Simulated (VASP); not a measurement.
# Al14SiO24 (a cell with a defect) in VASP: further runs, part 2 of 2

VASP 6.6.1. The steps go on from the part before.

### 4 Single point, PBE

INCAR reads:

```
ALGO = Normal ; EDIFF = 1E-6
ENCUT = 520 ; GGA = PE
GGA_COMPAT = False ; ISIF = 2
ISMEAR = -1 ; LASPH = True
LCHARG = True ; LELF = True
LREAL = Auto ; LVHAR = True
LWAVE = False ; NBANDS = 120
NELECT = 192.0 ; NELM = 120
PREC = Accurate ; SIGMA = 0.01
```

KPOINTS reads:

```
Automatic mesh
0
Gamma
  1 1 1
  0.25 0.25 0.25
```

POSCAR reads:

```
Al14SiO24
1.0
    2.4039417600      1.3879164200      4.3742070900
   -4.8078835200      2.7758328500      8.7484141800
    0.0000000000     -5.5516656900      8.7484141800
Si Al O
1 14 24
Direct
    0.6841774388      0.3479780052      0.3649250500
    0.1426874090      0.0746736521      0.0756803089
    0.3510164933      0.1689257244      0.1757175565
    0.6388904683      0.3291484642      0.8204711785
    0.8405232000      0.4277919405      0.9316108283
    0.1692000167      0.0823994559      0.5664142572
    0.3398418465      0.1775155332      0.6771444351
    0.6576693975      0.8158685444      0.3236839109
    0.8592839748      0.9265494083      0.4230349509
    0.1405911350      0.5740479962      0.0849827883
    0.3438477475      0.6760927019      0.1713154789
    0.6502507932      0.8248180347      0.8224853592
    0.8539840175      0.9257711472      0.9230567344
    0.1590967517      0.5715043457      0.5795290477
    0.3576985699      0.6730401259      0.6772525255
    0.4510907805      0.0261909350      0.3733335317
    0.9676695491      0.1152183152      0.2769167537
    0.0561470999      0.3695870232      0.2190752019
    0.7429046782      0.2219033750      0.0301807221
    0.3022028854      0.2700404722      0.4740421537
    0.5541779924      0.4813603759      0.1195874746
    0.4405639733      0.0306494807      0.8735500441
    0.9405953868      0.1258534087      0.7800411714
    0.0476804607      0.3760634057      0.7262093711
    0.7583978164      0.2100211408      0.5408053243
    0.2467012004      0.2762756860      0.9723054437
    0.5217093324      0.4775872463      0.6411054834
    0.4281395077      0.5365253611      0.3743949458
    0.9501404918      0.6401096019      0.2606176112
    0.0639622633      0.8750435692      0.2193392088
    0.7484313865      0.7240823223      0.0258282315
    0.2519996642      0.7781641341      0.4721779344
    0.5664309033      0.9707036128      0.1208355771
    0.4320739662      0.5296217432      0.8816829504
    0.9284515050      0.6285036508      0.7812808644
    0.0594615333      0.8775110806      0.7184978248
    0.7573611178      0.7201110435      0.5273330537
    0.2519575112      0.7875582192      0.9615198827
    0.5636378193      0.9642888543      0.6263674827
```

Potentials or basis: VASP PAW PBE potentials, release 64 (Si, Al, O).

On the command line:

```bash
$ cat potpaw_PBE.64/Si/POTCAR potpaw_PBE.64/Al/POTCAR potpaw_PBE.64/O/POTCAR > POTCAR
$ mpirun -np 1 vasp_std > vasp.out
```

OUTCAR:

```text
EDIFF = 1E-6
   ENCUT = 520
   GGA = PE
   ISIF = 2
   ISMEAR = -1
   LASPH = True
   LREAL = Auto
   NELECT = 192.0
   NELM = 120
   PREC = Accurate

 ion  position               nearest neighbor table
   1  0.684  0.348  0.365-  28 1.64  25 1.65  18 1.68  20 2.02  21 2.39  17 2.40   7 2.70  11 2.85
                             3 2.89  14 3.08   6 3.13  10 3.20
   2  0.143  0.075  0.076-  30 1.85  19 1.88  22 1.89  17 1.94  26 1.97  33 2.03   3 2.61   9 2.78
                             5 2.83  13 2.85   3 3.26   7 3.26  11 3.28
   3  0.351  0.169  0.176-  18 1.88  16 1.88  19 1.88  17 1.89  33 1.95  26 1.98   2 2.61   8 2.83
                             4 2.85   1 2.89   6 3.25   2 3.26  10 3.34
[... 411 lines left out ...]
  in kB      126.4415443    101.1444271    120.5563990     -9.3514919    -18.0323314     -4.2599123
  external PRESSURE =     116.0474568 kB  Pullay stress =       0.0000000 kB

 VOLUME and BASIS-vectors are now :
 -----------------------------------------------------------------------------
  energy-cutoff  :      520.00
  volume of cell :      350.27
      direct lattice vectors                 reciprocal lattice vectors
     2.403941760  1.387916420  4.374207090     0.207991728  0.120084080  0.076204287
    -4.807883520  2.775832850  8.748414180    -0.103995864  0.060042040  0.038102144
     0.000000000 -5.551665690  8.748414180    -0.000000000 -0.120084080  0.038102144

 POSITION                                       TOTAL-FORCE (eV/Angst)
 -----------------------------------------------------------------------------------
     -0.02832     -0.11043      9.22951        -0.243941     -0.378802     -3.301283
     -0.01601     -0.01483      1.93950        -0.003904      0.056738      0.066455
      0.03165     -0.01943      4.55050        -0.109182      0.038360      0.190912
     -0.04665     -2.75459     12.85199         0.006225      0.012477      0.046646
     -0.03620     -2.81794     15.56924        -0.014602      0.074039     -0.002156
      0.01058     -2.68098      6.41621        -0.209136      0.170836      0.085993
[... 31 lines left out ...]
     -3.18080     -2.80221     16.40377         0.058364     -0.022300      0.054791
     -3.28124     -0.01840     16.38119        -0.069481     -0.006379      0.032171
 -----------------------------------------------------------------------------------
    total drift:                                0.010028     -0.011215      0.004630

  FREE ENERGIE OF THE ION-ELECTRON SYSTEM (eV)
  ---------------------------------------------------
  free  energy   TOTEN  =      -273.7787655926 eV

  energy  without entropy=     -273.7787655926  energy(sigma->0) =     -273.77876559
```

stdout:

```text
POSCAR found type information on POSCAR SiAlO
 POSCAR found :  3 types and      39 ions
 scaLAPACK will be used
 LDA part: xc-table for (Slater+PW92), standard interpolation
 POSCAR, INCAR and KPOINTS ok, starting setup
 FFT: planning ... GRIDC
 FFT: planning ... GRID_SOFT
 FFT: planning ... GRID
 WAVECAR not read
 entering main loop
 the old and the new charge density differ
 old charge density:   190.00000 new  192.00000
    0.367E+01
```

It took 3 min on 1 thread of Intel Xeon 8481C, shared host; peak memory 0.54 GiB.

Results:

```
Free energy   : -273.7788 eV
Largest force : 3.332 eV/Å
```

Forces on the atoms (eV/Å):
```
Si  -0.244 -0.379 -3.301
Al  -0.004  0.057  0.066
Al  -0.109  0.038  0.191
Al   0.006  0.012  0.047
Al  -0.015  0.074 -0.002
Al  -0.209  0.171  0.086
Al   0.237 -0.084  0.418
Al  -0.001 -0.037 -0.001
Al   0.044 -0.102 -0.036
Al   0.009 -0.479 -0.134
Al  -0.078 -0.059  0.156
Al   0.038 -0.003 -0.018
Al   0.086  0.043  0.033
Al   0.234  0.220 -0.062
Al  -0.004 -0.028  0.059
O   -0.069  0.024  0.112
O   -0.234 -0.103  0.200
O   -0.144 -0.363 -0.208
O    0.026  0.001  0.023
O    0.501  0.857  0.989
O    0.211 -0.286  0.154
O    0.021 -0.031  0.084
O    0.027  0.301  0.015
O    0.024 -0.018  0.048
O    0.052  0.167  0.300
O    0.010 -0.006 -0.011
O   -0.067 -0.053  0.161
O    0.024  0.062 -0.052
O   -0.056  0.102  0.129
O   -0.114  0.030  0.129
O   -0.024 -0.007  0.011
O   -0.029  0.032  0.033
O   -0.104  0.009  0.031
O   -0.002 -0.134  0.150
O   -0.005 -0.017  0.013
O   -0.016  0.009  0.034
O   -0.011  0.009  0.065
O    0.058 -0.022  0.055
O   -0.069 -0.006  0.032
```

Levels at points of the mesh, in eV from the Fermi level:
```csv
k point,band 93,band 94,band 95,band 96,band 97,band 98,band 99,band 100
"(0.25, 0.25, 0.25)",-1.08,-0.83,-0.48,-0.27,4.73,6.00,7.76,7.87
```

Caveat: the k points lie up to 1.22 Å⁻¹ apart, too coarse for converged energies, forces and pressures; the cell carries a net charge on a neutralising background, which shifts energy and pressure; the cell is charged against a uniform background, so pressure and absolute levels hang on convention.
